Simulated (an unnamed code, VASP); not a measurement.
**One calculation of SiO2, two programs**

```
Si O
1.0
    -2.47196    2.47196    3.65784
     2.47196   -2.47196    3.65784
     2.47196    2.47196   -3.65784
Si O
2 4
Direct
  0.00000 0.00000 0.00000
  0.75000 0.25000 0.50000
  0.97336 0.62500 0.84836
  0.37500 0.22336 0.34836
  0.77664 0.12500 0.15164
  0.87500 0.02664 0.65164
```

Alike in both runs: task single point; functional HSE06; k mesh 4 × 4 × 4; no spin polarisation.

```csv
,VASP,unnamed code
version,VASP 6.6.1,unnamed code
potentials or method,"VASP PAW PBE potentials, release 64 (Si, O)","plane waves, PAW"
plane-wave cutoff (eV),520,420
occupations,"gaussian, width 0.01 eV",fixed
valence electrons in the cell,32,32
```

The unnamed code gave:

```
gap on the k mesh at the Fermi level (eV) : 7.72
pressure (GPa)                            : 0.0
rms of the force components (eV/Å)        : 0.029
```

Q: Which values does VASP return?

A: gap on the k mesh at the Fermi level (eV): 7.72; pressure (GPa): -0.1; rms of the force components (eV/Å): 0.037.

Atom by atom the forces differ by 0.008 eV/Å (rms over components). The unnamed code's warnings: stress exchange threshold loose, stress scf threshold loose.

The k mesh is coarse, so the values compare programs but aren't converged.

Time and hardware:

|  | VASP | unnamed code |
| --- | --- | --- |
| wall time | not given | 47 s |
| run on | 1 core | 4 threads |
| processor | virtual AMD Turin | Intel Xeon Platinum 8259CL (Skylake/Cascade Lake) |
| launch command | `mpirun -np 1 vasp_std > vasp.out` | `dft run input.yaml --threads 4 --pin off --max-ram 5529MiB --backend cpu --events-out ev --progress --plain --runs-dir out` |

Each run was timed once on a host shared with other jobs, which can slow it. A run may also have computed things that aren't shown. The unnamed code was a development build. These times show the scale of the cost.
